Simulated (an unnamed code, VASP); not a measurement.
## Two plane-wave programs on MgO

```
Mg O
1.0
     2.94202    0.00000    0.00000
     0.00000    2.94202    0.00000
     0.00000    0.00000    4.16065
Mg O
2 2
Direct
  0.00000 0.00000 0.00000
  0.50000 0.50000 0.50000
  0.50000 0.50000 0.00000
  0.00000 0.00000 0.50000
```

Alike in both runs: task single point; functional LDA; k mesh 8 × 8 × 6; occupations gaussian, width 0.02 eV; no spin polarisation.

```csv
,VASP,unnamed code
version,VASP 6.6.1,unnamed code
potentials or method,"VASP PAW LDA potentials, release 64 (Mg, O), cutoff 600 eV","scalar-relativistic, plane waves, PAW"
valence electrons in the cell,16,32
```

VASP gave:

```
gap on the k mesh at the Fermi level (eV) : 5.03
least direct gap on the mesh (eV)         : 5.03
pressure (GPa)                            : -2.2
```

Problem. Which values does the unnamed code return?

Solution. gap on the k mesh at the Fermi level (eV): 5.03; least direct gap on the mesh (eV): 5.03; pressure (GPa): 0.0.

LDA's correlation is that of Perdew and Zunger in VASP and of Perdew and Wang (1992) in the unnamed code. VASP's potentials hold 16 valence electrons a cell and the unnamed code's 32, so a difference there can come from the potentials and not from the codes.

Run times:

|  | VASP | unnamed code |
| --- | --- | --- |
| wall time | not given | 1.1 s |
| run on | 1 core | 4 threads |
| processor | AMD EPYC 7R13 (Zen 3) | Intel Xeon Platinum 8488C (Sapphire Rapids) |
| launch command | `mpirun -np 1 vasp_std > vasp.out` | `dft run input.yaml --threads 4 --pin off --max-ram 12288MiB --backend cpu --events-out ev --progress --plain --runs-dir out` |

Each time is that of a single run on a shared host, so it is rough. A time includes anything else that the run computed. The unnamed code was a development build.
